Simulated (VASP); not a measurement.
MnO: single point with PBEsol+U

The system is MnO.

```xyz
4
Lattice="3.3717 0.0000 0.0000 -1.6859 2.9200 0.0000 0.0000 0.0000 5.3855" Properties=species:S:1:pos:R:3 pbc="T T T"
Mn    1.6859    0.9733    2.7518
Mn    0.0000    1.9467    0.0590
O     1.6859    0.9733    4.7148
O     0.0000    1.9467    2.0221
```

```
Program                 : VASP 6.6.1
Task                    : single point
Functional              : PBEsol
Potentials or basis     : VASP PAW PBE potentials, release 64 (Mn_pv, O)
Cutoff                  : 520 eV
k mesh                  : 9 × 9 × 5
Occupations             : fermi-dirac, width 0.05 eV
Spin                    : collinear spin, ferromagnetic start
Starting moments        : [4.0, 4.0, 0.0, 0.0] μB
Hubbard terms           : Mn d U = 3.0 eV
Dipole correction       : no
k mesh for the DOS      : 14 × 14 × 8
Occupations for the DOS : tetrahedron
Further INCAR settings  : ALGO = Normal; EDIFF = 1e-06
```

The net moment is 10.00 μB per cell. The site moments are Mn +4.54; O +0.13 μB and the valence electrons inside the program's atomic spheres are Mn 11.44; O 5.01.

Levels at points of the mesh, in eV from the valence-band top:
Spin up:
```tsv
k point	band 21	band 22	band 23	band 24	band 25	band 26	band 27
(0.00, 0.00, 0.00)	-1.09	-0.93	0.00	0.00	0.10	4.22	6.11
(0.50, 0.00, 0.00)	-2.41	-2.31	-1.00	-0.74	4.43	4.76	6.16
(0.00, 0.00, 0.50)	-0.55	-0.55	-0.55	-0.55	1.75	1.75	8.88
(0.50, 0.00, 0.50)	-1.45	-1.45	-1.30	-1.30	4.26	4.26	6.71
```
Spin down:
```
           k point  band 11  band 12  band 13  band 14  band 15  band 16  band 17  band 18
(0.00, 0.00, 0.00)    -4.03    -4.03    -3.90    -3.90     0.39     2.66     2.85     2.85
(0.50, 0.00, 0.00)    -4.64    -4.14    -3.98    -3.95     1.83     2.05     2.79     3.34
(0.00, 0.00, 0.50)    -3.98    -3.98    -3.98    -3.98     2.25     2.25     3.40     3.40
(0.50, 0.00, 0.50)    -4.14    -4.14    -3.98    -3.98     2.34     2.34     3.28     3.28
```

Eigenvalues of the final occupation matrices:
```csv
site,spin,trace,eigenvalues
site 1 d,1,4.72,0.94 0.94 0.94 0.95 0.95
site 1 d,2,0.26,0.03 0.03 0.06 0.06 0.08
site 2 d,1,4.72,0.94 0.94 0.94 0.95 0.95
site 2 d,2,0.26,0.03 0.03 0.06 0.06 0.08
```

Wall time 6.2 min on 1 thread of Intel(R) Xeon(R) Platinum 8488C (Sapphire Rapids) (shared host), peak memory 0.36 GiB.

Caveat: the run started ferromagnetic, and an antiferromagnetic order may lie lower in energy. The state reached can hang on the start; a lower one may exist.
